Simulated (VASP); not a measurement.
# Li (Pm-3m) in VASP: further runs

Li is run at these levels: PBEsol; tasks: single point, relaxation of cell and atoms.

Everything below comes from runs of VASP 6.6.1. Logs are shortened: lines on timing, memory, paths and dates and some standing lists are left out, and cuts for length are marked.

### Step 1. The cell of the first run

The structure is cubic, space group Pm-3m (No. 221). Conventional cell: a = 2.729 Å, b = 2.729 Å, c = 2.729 Å, α = 90.00°, β = 90.00°, γ = 90.00°. Within 3.6 Å of Li (site symmetry m-3m) lie 6 Li at 2.73 Å.

This isn't the form of Li at room conditions, which is bcc.

### Step 2. Single point, PBEsol

Contents of INCAR:

```
PREC     = Accurate       # precision mode
ENCUT    = 750            # plane-wave cutoff, eV
EDIFF    = 1E-6           # SCF threshold, eV
ISMEAR   = -1             # smearing method
SIGMA    = 0.1            # smearing width, eV
LREAL    = F              # projectors in reciprocal space
LASPH    = T              # aspherical terms in the spheres
NELM     = 120            # most SCF steps
ALGO     = Normal         # electronic algorithm
ISIF     = 2              # what is computed and relaxed
LWAVE    = F              # write WAVECAR
LCHARG   = F              # write CHGCAR
GGA      = PS             # functional
NBANDS   = 8              # bands
GGA_COMPAT= F
```

Contents of KPOINTS:

```
regular mesh
0
Gamma
  11 11 11
```

Contents of POSCAR:

```
Li
1.0
    2.7293924031      0.0000000000      0.0000000000
    0.0000000000      2.7293924031      0.0000000000
    0.0000000000      0.0000000000      2.7293924031
Li
1
Direct
    0.0000000000      0.0000000000      0.0000000000
```

Potentials or basis: VASP PAW PBE potentials, release 64 (Li_sv).

Started as:

```
> cat potpaw_PBE.64/Li_sv/POTCAR > POTCAR
> mpirun -np 1 vasp_std > vasp.out
```

OUTCAR:

```text
PREC = Accurate
   ENCUT = 750
   EDIFF = 1E-6
   ISMEAR = -1
   LREAL = F
   LASPH = T
   NELM = 120
   ISIF = 2
   GGA = PS

 ion  position               nearest neighbor table
   1  0.000  0.000  0.000-

  LATTYP: Found a simple cubic cell.
 ALAT       =     2.7293924031

  Lattice vectors:

 A1 = (   2.7293924031,   0.0000000000,   0.0000000000)
 A2 = (   0.0000000000,   2.7293924031,   0.0000000000)
 A3 = (   0.0000000000,   0.0000000000,   2.7293924031)

Analysis of symmetry for initial positions (statically):
=====================================================================
 Subroutine PRICEL returns:
 Original cell was already a primitive cell.

 Routine SETGRP: Setting up the symmetry group for a
 simple cubic supercell.

 Subroutine GETGRP returns: Found 48 space group operations
 (whereof 48 operations were pure point group operations)
 out of a pool of 48 trial point group operations.

The static configuration has the point symmetry O_h .

Analysis of symmetry for dynamics (positions and initial velocities):
=====================================================================
 Subroutine PRICEL returns:
 Original cell was already a primitive cell.

 Routine SETGRP: Setting up the symmetry group for a
 simple cubic supercell.

 Subroutine GETGRP returns: Found 48 space group operations
 (whereof 48 operations were pure point group operations)
 out of a pool of 48 trial point group operations.

The dynamic configuration has the point symmetry O_h .

 Subroutine INISYM returns: Found 48 space group operations
 (whereof 48 operations are pure point group operations),
 and found     1 'primitive' translations

----------------------------------------------------------------------------------------

                                     Primitive cell

  volume of cell :      20.3328

  direct lattice vectors                    reciprocal lattice vectors
     2.729392403  0.000000000  0.000000000     0.366381909  0.000000000  0.000000000
     0.000000000  2.729392403  0.000000000     0.000000000  0.366381909  0.000000000
     0.000000000  0.000000000  2.729392403     0.000000000  0.000000000  0.366381909

  length of vectors
     2.729392403  2.729392403  2.729392403     0.366381909  0.366381909  0.366381909

  position of ions in fractional coordinates (direct lattice)
     0.000000000  0.000000000  0.000000000

  ion indices of the primitive-cell ions
   primitive index   ion index
                 1           1

[... 74 lines left out ...]
   NSW    =      0    number of steps for IOM
   IBRION =     -1    ionic relax: 0-MD 1-quasi-New 2-CG
   NFREE  =      0    steps in history (QN), initial steepest desc. (CG)
   ISIF   =      2    stress and relaxation
   ISYM   =      2    0-nonsym 1-usesym 2-fastsym
   POTIM  = 0.5000    time-step for ionic-motion
   TEBEG  =    0.0;   TEEND  =   0.0 temperature during run
   PSTRESS=    0.0 pullay stress
   NELECT =       3.0000    total number of electrons
   NUPDOWN=      -1.0000    fix difference up-down
   EMIN   =  10.00;   EMAX   =-10.00  energy-range for DOS
   EFERMI =   0.00;   METHOD = LEGACY
   ISMEAR =    -1;   SIGMA  =   0.10  broadening in eV -4-tet -1-fermi 0-gaus
   EFERMI_NEDOS =   21; number of points for ismear=-14 and -15
   IALGO  =     38    algorithm
   IMIX   =      4    mixing-type and parameters
     AMIX     =   0.40;   BMIX     =  1.00
     AMIX_MAG =   1.60;   BMIX_MAG =  1.00
  volume/ion in A,a.u.               =      20.33       137.21
  Fermi-wavevector in a.u.,A,eV,Ry     =   0.865066  1.634738 10.181774  0.748339
  Thomas-Fermi vector in A             =   1.983255
   LORBIT       =      0    0 simple, 1 ext, 2 COOP (PROOUT), +10 PAW based schemes
   GGA     = PS    functional components
   LHFCALC =     F    Hartree Fock is set to
   AEXX    =    0.0000 exact exchange contribution
   IVDW    =     0    specifies the selected vdW correction
   LEPSILON=     F    determine dielectric tensor
   LRPA    =     F    only Hartree local field effects (RPA)
 non-spin polarized calculation
  energy-cutoff  :      750.00
  volume of cell :       20.33
 maximum number of plane-waves:       962
   NGX = 13   NGY = 13   NGZ = 13

 number of electron       3.0000000 magnetization

 Free energy of the ion-electron system (eV)
  ---------------------------------------------------
  ext. energy  EPLUGINS =         0.00000000
  ---------------------------------------------------
  free energy    TOTEN  =        -1.85416858 eV

  energy without entropy =       -1.84096944  energy(sigma->0) =       -1.84756901

 E-fermi :   0.5505     XC(G=0):  -7.0087

 val. band max:        0.4998870041   @ k =   0.4545   0.1818   0.0909
 cond. band min:       0.5542712947   @ k =   0.2727   0.2727   0.2727
 fundamental gap:      0.0543842906
 Fermi energy:         0.5505158487

 k-point     1 :       0.0000    0.0000    0.0000
  band No.  band energies     occupation
      1     -45.5764      2.00000
      2      -2.9117      2.00000
      3      12.5754      0.00000
      4      12.5754      0.00000
      5      12.5754      0.00000
      6      14.9303      0.00000
      7      14.9303      0.00000
      8      21.1645      0.00000
[... 243 lines left out ...]
 k-point    24 :       0.2727    0.0909    0.0909
  band No.  band energies     occupation
      1     -45.5601      2.00000
      2      -1.5593      2.00000
      3       6.1462      0.00000
      4      11.6314      0.00000
      5      13.5138      0.00000
      6      18.9384      0.00000
      7      19.0909      0.00000
      8      21.7653      0.00000

 [... further k-points ...]

------------------------ aborting loop because EDIFF is reached ----------------------------------------

  FORCE on cell =-STRESS in cart. coord.  units (eV):
  Direction    XX          YY          ZZ          XY          YZ          ZX
  --------------------------------------------------------------------------------------
  -------------------------------------------------------------------------------------
  Total       -0.0106181     -0.0106181     -0.0106181      0.0000000      0.0000000      0.0000000
  in kB       -0.8366839     -0.8366839     -0.8366839      0.0000000      0.0000000      0.0000000
  external PRESSURE =      -0.8366839 kB  Pullay stress =       0.0000000 kB

 VOLUME and BASIS-vectors are now :
 -----------------------------------------------------------------------------
  energy-cutoff  :      750.00
  volume of cell :       20.33
      direct lattice vectors                 reciprocal lattice vectors
     2.729392403  0.000000000  0.000000000     0.366381909  0.000000000  0.000000000
     0.000000000  2.729392403  0.000000000     0.000000000  0.366381909  0.000000000
     0.000000000  0.000000000  2.729392403     0.000000000  0.000000000  0.366381909

 POSITION                                       TOTAL-FORCE (eV/Angst)
 -----------------------------------------------------------------------------------
      0.00000      0.00000      0.00000         0.000000      0.000000      0.000000
 -----------------------------------------------------------------------------------
    total drift:                                0.000000     -0.000000      0.000000

  FREE ENERGIE OF THE ION-ELECTRON SYSTEM (eV)
  ---------------------------------------------------
  free  energy   TOTEN  =        -1.8541685829 eV

  energy  without entropy=       -1.8409694373  energy(sigma->0) =       -1.84756901
```

OSZICAR:

```text
N       E                     dE             d eps       ncg     rms          rms(c)
DAV:   1     0.421646527451E+00    0.42165E+00   -0.85498E+02   896   0.325E+02
DAV:   2    -0.179004209850E+01   -0.22117E+01   -0.21462E+01  1232   0.388E+01
DAV:   3    -0.185672873532E+01   -0.66687E-01   -0.66516E-01  1072   0.494E+00
DAV:   4    -0.185814183293E+01   -0.14131E-02   -0.14130E-02  1328   0.527E-01
DAV:   5    -0.185816002211E+01   -0.18189E-04   -0.18189E-04  1072   0.372E-02    0.436E-01
DAV:   6    -0.185556477848E+01    0.25952E-02   -0.95896E-04  1280   0.134E-01    0.243E-01
DAV:   7    -0.185416133764E+01    0.14034E-02   -0.22078E-03  1080   0.206E-01    0.398E-02
DAV:   8    -0.185416852679E+01   -0.71892E-05   -0.12021E-04  1152   0.753E-02    0.221E-03
DAV:   9    -0.185416858291E+01   -0.56115E-07   -0.16571E-06  1152   0.107E-02
   1 F= -.18541686E+01 E0= -.18475690E+01  d E =-.131991E-01
```

stdout:

```text
POSCAR found type information on POSCAR Li
 POSCAR found :  1 types and       1 ions
 scaLAPACK will be used
 -----------------------------------------------------------------------------
|                                                                             |
|                                                                             |
|     You enforced a specific xc type in the INCAR file but a different       |
|     I HOPE YOU KNOW WHAT YOU ARE DOING!                                     |
|                                                                             |
 -----------------------------------------------------------------------------

 LDA part: xc-table for (Slater+PW92), standard interpolation
 POSCAR, INCAR and KPOINTS ok, starting setup
 FFT: planning ... GRIDC
 FFT: planning ... GRID_SOFT
 FFT: planning ... GRID
 WAVECAR not read
 entering main loop
```

Run time: 4.9 s. Hardware: 1 thread of Intel Xeon (Emerald Rapids), shared host; peak memory 0.13 GiB.

Results:

| Quantity | Value |
| --- | --- |
| Free energy | -1.8542 eV |
| Pressure | -0.1 GPa |
| Band gap on the k mesh | zero (an odd number of electrons rules out a gap without spin polarisation) |

Caveat: the PAW data sets were made with another functional, which shifts forces and pressure a little.

### Step 3. Relaxation of cell and atoms, PBEsol

This run uses another cell than the first one, of 23.34 Å³/atom.

Contents of INCAR:

```
PREC = Accurate
ENCUT = 750
EDIFF = 1E-7
ISMEAR = -1
SIGMA = 0.1
LREAL = F
LASPH = T
NELM = 120
ALGO = Normal
ISIF = 3
LWAVE = F
LCHARG = F
GGA = PS
IBRION = 2
NSW = 80
EDIFFG = -0.01
GGA_COMPAT = F
NELMIN = 4
```

KPOINTS is that of step 2.

Contents of POSCAR:

```
Li
1.0
    2.8577117226      0.0000000000      0.0000000000
    0.0000000000      2.8577117226      0.0000000000
    0.0000000000      0.0000000000      2.8577117226
Li
1
Direct
    0.0000000000      0.0000000000      0.0000000000
```

Potentials or basis: VASP PAW PBE potentials, release 64 (Li_sv).

Started as:

```
> cat potpaw_PBE.64/Li_sv/POTCAR > POTCAR
> mpirun -np 1 vasp_std > vasp.out
```

OUTCAR:

```text
PREC = Accurate
   ENCUT = 750
   EDIFF = 1E-7
   ISMEAR = -1
   LREAL = F
   LASPH = T
   NELM = 120
   ISIF = 3
   GGA = PS
   IBRION = 2
   NSW = 80
   EDIFFG = -0.01
   NELMIN = 4

 ion  position               nearest neighbor table
   1  0.000  0.000  0.000-

  LATTYP: Found a simple cubic cell.
 ALAT       =     2.8577117226

  Lattice vectors:

 A1 = (   2.8577117226,   0.0000000000,   0.0000000000)
 A2 = (   0.0000000000,   2.8577117226,   0.0000000000)
 A3 = (   0.0000000000,   0.0000000000,   2.8577117226)

Analysis of symmetry for initial positions (statically):
=====================================================================
 Subroutine PRICEL returns:
 Original cell was already a primitive cell.

[... 282 lines left out ...]

 E-fermi :   0.5596     XC(G=0):  -7.0176

 val. band max:        0.5084747964   @ k =   0.4545   0.1818   0.0909
 cond. band min:       0.5643441884   @ k =   0.2727   0.2727   0.2727
 fundamental gap:      0.0558693920
 Fermi energy:         0.5596151487

 k-point     1 :       0.0000    0.0000    0.0000
  band No.  band energies     occupation
      1     -45.5611      2.00000
      2      -2.9082      2.00000
      3      12.6155      0.00000
      4      12.6155      0.00000
      5      12.6155      0.00000
[... 177 lines left out ...]
 k-point    24 :       0.2727    0.0909    0.0909
  band No.  band energies     occupation
      1     -45.5446      2.00000
      2      -1.5540      2.00000
      3       6.1702      0.00000
      4      11.6686      0.00000
      5      13.5569      0.00000

 [... further k-points ...]

------------------------ aborting loop because EDIFF is reached ----------------------------------------

  FORCE on cell =-STRESS in cart. coord.  units (eV):
  Direction    XX          YY          ZZ          XY          YZ          ZX
  --------------------------------------------------------------------------------------
  -------------------------------------------------------------------------------------
  Total        0.0037849      0.0037849      0.0037849     -0.0000000      0.0000000     -0.0000000
  in kB        0.2993379      0.2993379      0.2993379     -0.0000000      0.0000000     -0.0000000
  external PRESSURE =       0.2993379 kB  Pullay stress =       0.0000000 kB
[... 16 lines left out ...]
  FREE ENERGIE OF THE ION-ELECTRON SYSTEM (eV)
  ---------------------------------------------------
  free  energy   TOTEN  =        -1.8555578567 eV

  energy  without entropy=       -1.8423954239  energy(sigma->0) =       -1.84897664

 reached required accuracy - stopping structural energy minimisation
```

CONTCAR:

```text
Li
   1.00000000000000
     2.7260537370395723   -0.0000000000000000   -0.0000000000000000
    -0.0000000000000000    2.7260537370395723   -0.0000000000000000
     0.0000000000000000    0.0000000000000000    2.7260537370395723
  Li
     1
Direct
     0.0000000000000000    0.0000000000000000    0.0000000000000000

  0.00000000E+00  0.00000000E+00  0.00000000E+00
```

Run time: 12 s. Hardware: 1 thread of Intel Xeon 8481C, shared host; peak memory 0.15 GiB.

Results:

| Item | Value |
| --- | --- |
| Free energy | -1.8556 eV |
| Relaxed volume | 20.26 Å³/atom |
| Relaxed cell | a = 2.726 Å, b = 2.726 Å, c = 2.726 Å, α = 90.00°, β = 90.00°, γ = 90.00° |
| Space group after relaxing (to 0.1 Å) | Pm-3m (No. 221) |
| Energy gained by relaxing | 14.6 meV/atom |
| Ionic steps | 4 |
| Pressure after relaxing | 0.0 GPa |
| Band gap on the k mesh | zero (an odd number of electrons rules out a gap without spin polarisation) |

Step by step:
| step | energy change (eV) | largest force (eV/Å) | pressure (GPa) | volume (Å³) |
| --- | --- | --- | --- | --- |
| 1 | 0.0000 | 0.0000 | -1.40 | 23.34 |
| 2 | -0.0055 | 0.0000 | -1.16 | 22.66 |
| 3 | -0.0137 | 0.0000 | -0.40 | 21.01 |
| 4 | -0.0146 | 0.0000 | 0.03 | 20.26 |

Final structure:
```cif
data_structure
_symmetry_space_group_name_H-M 'P 1'
_symmetry_Int_Tables_number 1
_cell_length_a 2.7261
_cell_length_b 2.7261
_cell_length_c 2.7261
_cell_angle_alpha 90.000
_cell_angle_beta 90.000
_cell_angle_gamma 90.000
_cell_volume 20.26
loop_
_atom_site_label
_atom_site_type_symbol
_atom_site_fract_x
_atom_site_fract_y
_atom_site_fract_z
_atom_site_occupancy
Li1 Li 0.00000 0.00000 0.00000 1
```

Caveat: the PAW data sets were made with another functional, which shifts forces and pressure a little.

The gap in the log of VASP goes by the Fermi energy; the results here count the filled bands.